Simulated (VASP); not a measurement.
# LiH4BrO2 (P-1) in VASP: single point with PBE

Aim: the single point of LiH4BrO2 with PBE.

Everything below comes from runs of VASP 6.6.1. Logs are shortened: lines on timing, memory, paths and dates and some standing lists are left out, and cuts for length are marked.

## 1. The cell of the first run

The typed cell holds 16 atoms: a = 5.300 Å, b = 6.397 Å, c = 6.406 Å, α = 63.69°, β = 82.04°, γ = 65.57°.

## 2. Single point, PBE

Input file INCAR:

```
SYSTEM = LiH4BrO2
ALGO = Normal
EDIFF = 1E-6
ENCUT = 910
GGA = PE
GGA_COMPAT = .False.
ISIF = 2
ISMEAR = -1
LASPH = .True.
LCHARG = .False.
LREAL = Auto
LWAVE = .False.
NBANDS = 40
NELM = 120
PREC = Accurate
SIGMA = 0.02
```

Input file KPOINTS:

```
k-points
0
Gamma
  5 4 4
  0 0 0
```

Input file POSCAR:

```
LiH4BrO2
1.0
    5.3001000000      0.0000000000      0.0000000000
    2.6459800000      5.8241200000      0.0000000000
    0.8866700000      2.7153300000      5.7339000000
Li H Br O
2 8 2 4
Direct
    0.3064018713      0.3853483894      0.4803294589
    0.6935981287      0.6146516106      0.5196705411
    1.0312238501      0.8617992848      0.2778502226
   -0.0312238501      0.1382007152      0.7221497774
    0.7965058181      0.3466190687      0.2816488497
    0.2034941819      0.6533809313      0.7183511503
    0.5848582313      0.6153231198      0.1314196163
    0.4151417687      0.3846768802      0.8685803837
    0.9265350745      0.7656335212      0.1342911759
    0.0734649255      0.2343664788      0.8657088241
    0.2492718304      0.1235761328      0.2284765723
    0.7507281696      0.8764238672      0.7715234277
    0.9842710272      0.7213065247      0.2938519734
    0.0157289728      0.2786934753      0.7061480266
    0.6168213517      0.4780276124      0.2900084671
    0.3831786483      0.5219723876      0.7099915329
```

Potentials or basis: VASP PAW PBE potentials, release 64 (Li_sv, H_h, Br, O_h).

The run is started by

```sh
> cat potpaw_PBE.64/Li_sv/POTCAR potpaw_PBE.64/H_h/POTCAR potpaw_PBE.64/Br/POTCAR potpaw_PBE.64/O_h/POTCAR > POTCAR
> mpirun -np 1 vasp_std > vasp.out
```

OUTCAR:

```text
SYSTEM = LiH4BrO2
   EDIFF = 1E-6
   ENCUT = 910
   GGA = PE
   ISIF = 2
   ISMEAR = -1
   LASPH = .True.
   LREAL = Auto
   NELM = 120
   PREC = Accurate

 ion  position               nearest neighbor table
   1  0.306  0.385  0.480-  15 2.04  13 2.05
   2  0.694  0.615  0.520-  16 2.04  14 2.05
   3  0.031  0.862  0.278-  13 0.99
   4  0.969  0.138  0.722-  14 0.99
   5  0.797  0.347  0.282-  15 0.99
   6  0.203  0.653  0.718-  16 0.99
   7  0.585  0.615  0.131-  15 0.98
   8  0.415  0.385  0.869-  16 0.98
   9  0.927  0.766  0.134-  13 0.99
  10  0.073  0.234  0.866-  14 0.99
  11  0.249  0.124  0.228-
  12  0.751  0.876  0.772-
  13  0.984  0.721  0.294-   3 0.99   9 0.99   1 2.05
  14  0.016  0.279  0.706-   4 0.99  10 0.99   2 2.05
  15  0.617  0.478  0.290-   7 0.98   5 0.99   1 2.04
  16  0.383  0.522  0.710-   8 0.98   6 0.99   2 2.04

  LATTYP: Found a triclinic cell.
 ALAT       =     7.7284533112
 B/A-ratio  =     1.2436277571
 C/A-ratio  =     2.6716085062
 COS(alpha) =     0.0010039587
 COS(beta)  =     0.6538688988
 COS(gamma) =     0.7484108561

  Lattice vectors:

 A1 = (  -4.4134300000,   2.7153300000,   5.7339000000)
 A2 = (  -7.0594100000,  -3.1087900000,   5.7339000000)
 A3 = (   1.7652000000,  17.0789000000,  11.4678000000)

Analysis of symmetry for initial positions (statically):
=====================================================================
 Subroutine PRICEL returns:
 Original cell was already a primitive cell.

 Routine SETGRP: Setting up the symmetry group for a
 triclinic supercell.

 Subroutine GETGRP returns: Found  2 space group operations
 (whereof  2 operations were pure point group operations)
 out of a pool of  2 trial point group operations.

The static configuration has the point symmetry S_2 .

Analysis of symmetry for dynamics (positions and initial velocities):
=====================================================================
 Subroutine PRICEL returns:
 Original cell was already a primitive cell.

 Routine SETGRP: Setting up the symmetry group for a
 triclinic supercell.

 Subroutine GETGRP returns: Found  2 space group operations
 (whereof  2 operations were pure point group operations)
 out of a pool of  2 trial point group operations.

The dynamic configuration has the point symmetry S_2 .

 Subroutine INISYM returns: Found  2 space group operations
[... 127 lines left out ...]
   EDIFFG = 0.1E-04   stopping-criterion for IOM
   NSW    =      0    number of steps for IOM
   IBRION =     -1    ionic relax: 0-MD 1-quasi-New 2-CG
   NFREE  =      0    steps in history (QN), initial steepest desc. (CG)
   ISIF   =      2    stress and relaxation
   ISYM   =      2    0-nonsym 1-usesym 2-fastsym
   POTIM  = 0.5000    time-step for ionic-motion
   TEBEG  =    0.0;   TEEND  =   0.0 temperature during run
   PSTRESS=    0.0 pullay stress
   NELECT =      52.0000    total number of electrons
   NUPDOWN=      -1.0000    fix difference up-down
   EMIN   =  10.00;   EMAX   =-10.00  energy-range for DOS
   EFERMI =   0.00;   METHOD = LEGACY
   ISMEAR =    -1;   SIGMA  =   0.02  broadening in eV -4-tet -1-fermi 0-gaus
   EFERMI_NEDOS =   21; number of points for ismear=-14 and -15
   IALGO  =     38    algorithm
   IMIX   =      4    mixing-type and parameters
     AMIX     =   0.40;   BMIX     =  1.00
     AMIX_MAG =   1.60;   BMIX_MAG =  1.00
  volume/ion in A,a.u.               =      11.06        74.65
  Fermi-wavevector in a.u.,A,eV,Ry     =   1.088315  2.056616 16.115130  1.184429
  Thomas-Fermi vector in A             =   2.224493
   LORBIT       =      0    0 simple, 1 ext, 2 COOP (PROOUT), +10 PAW based schemes
   GGA     = PE    functional components
   LHFCALC =     F    Hartree Fock is set to
   AEXX    =    0.0000 exact exchange contribution
   IVDW    =     0    specifies the selected vdW correction
   LEPSILON=     F    determine dielectric tensor
   LRPA    =     F    only Hartree local field effects (RPA)
 non-spin polarized calculation
  energy-cutoff  :      910.00
  volume of cell :      177.00
 maximum number of plane-waves:     11057
 NGX is ok and might be reduce to    54
   NGX = 27   NGY = 31   NGZ = 31

 number of electron      51.9999997 magnetization

 Free energy of the ion-electron system (eV)
  ---------------------------------------------------
  ext. energy  EPLUGINS =         0.00000000
  ---------------------------------------------------
  free energy    TOTEN  =       -73.14629712 eV

  energy without entropy =      -73.14629712  energy(sigma->0) =      -73.14629712

 E-fermi :  -0.3116     XC(G=0):  -8.1185

 val. band max:       -0.8953724591   @ k =   0.0000   0.0000   0.0000
 cond. band min:       3.6113433522   @ k =   0.0000   0.0000   0.0000
 fundamental gap:      4.5067158113
 Fermi energy:        -0.3115547704

 k-point     1 :       0.0000    0.0000    0.0000
  band No.  band energies     occupation
      1     -43.9829      2.00000
      2     -43.9736      2.00000
      3     -20.5585      2.00000
      4     -20.3828      2.00000
      5     -20.2597      2.00000
      6     -20.2296      2.00000
[... 973 lines left out ...]
     37       9.3964      0.00000
     38       9.7459      0.00000

 [... further k-points ...]

 [bands above 38 left out]

------------------------ aborting loop because EDIFF is reached ----------------------------------------

  FORCE on cell =-STRESS in cart. coord.  units (eV):
  Direction    XX          YY          ZZ          XY          YZ          ZX
  --------------------------------------------------------------------------------------
  -------------------------------------------------------------------------------------
  Total        0.6268198      1.1589875      0.6518184     -0.0994424     -0.0581291      0.1625134
  in kB        5.6739931     10.4911922      5.9002813     -0.9001562     -0.5261865      1.4710762
  external PRESSURE =       7.3551555 kB  Pullay stress =       0.0000000 kB

 VOLUME and BASIS-vectors are now :
 -----------------------------------------------------------------------------
  energy-cutoff  :      910.00
  volume of cell :      177.00
      direct lattice vectors                 reciprocal lattice vectors
     5.300100000  0.000000000  0.000000000     0.188675685 -0.085718029  0.011416255
     2.645980000  5.824120000  0.000000000     0.000000000  0.171699759 -0.081309668
     0.886670000  2.715330000  5.733900000     0.000000000  0.000000000  0.174401367

 POSITION                                       TOTAL-FORCE (eV/Angst)
 -----------------------------------------------------------------------------------
      3.06948      3.54857      2.75416        -0.003358      0.005113     -0.003612
      5.76327      4.99088      2.97974         0.003358     -0.005113      0.003612
      2.69215      5.77368      1.59317         0.003175      0.005456      0.009116
      6.14060      2.76577      4.14073        -0.003175     -0.005456     -0.009116
      5.38844      2.78352      1.61495         0.002239     -0.009810      0.009259
      3.44431      5.75593      4.11895        -0.002239      0.009810     -0.009259
[... 8 lines left out ...]
      4.79121      3.57156      1.66288        -0.005102      0.000388     -0.000877
      4.04154      4.96789      4.07102         0.005102     -0.000388      0.000877
 -----------------------------------------------------------------------------------
    total drift:                               -0.000000     -0.000000     -0.000000

  FREE ENERGIE OF THE ION-ELECTRON SYSTEM (eV)
  ---------------------------------------------------
  free  energy   TOTEN  =       -73.1462971154 eV

  energy  without entropy=      -73.1462971154  energy(sigma->0) =      -73.14629712
```

stdout:

```text
POSCAR found type information on POSCAR LiH BrO
 POSCAR found :  4 types and      16 ions
 scaLAPACK will be used
 LDA part: xc-table for (Slater+PW92), standard interpolation
 POSCAR, INCAR and KPOINTS ok, starting setup
 FFT: planning ... GRIDC
 FFT: planning ... GRID_SOFT
 FFT: planning ... GRID
 WAVECAR not read
 entering main loop
```

Run time: 8.9 min. Hardware: 1 thread of AMD EPYC 9R45 (Zen 5), shared host; peak memory 0.74 GiB.

What came out:

- Free energy: -73.1463 eV
- Pressure: 0.7 GPa
- Largest force: 0.014 eV/Å
- Band gap on the k mesh: 4.51 eV

Forces on the atoms (eV/Å):
```
Li  -0.003  0.005 -0.004
Li   0.003 -0.005  0.004
H    0.003  0.005  0.009
H   -0.003 -0.005 -0.009
H    0.002 -0.010  0.009
H   -0.002  0.010 -0.009
H   -0.002  0.012 -0.003
H    0.002 -0.012  0.003
H   -0.007 -0.009 -0.006
H    0.007  0.009  0.006
Br   0.009  0.000 -0.001
Br  -0.009  0.000  0.001
O    0.000 -0.003  0.007
O    0.000  0.003 -0.007
O   -0.005  0.000 -0.001
O    0.005  0.000  0.001
```

Caveat: the cutoff is under 1.25 times the usual one of these potentials, so pressure, stress and relaxed cells hold a basis-set (Pulay) error. PBE gaps usually lie below the measured ones, often by a third to a half.
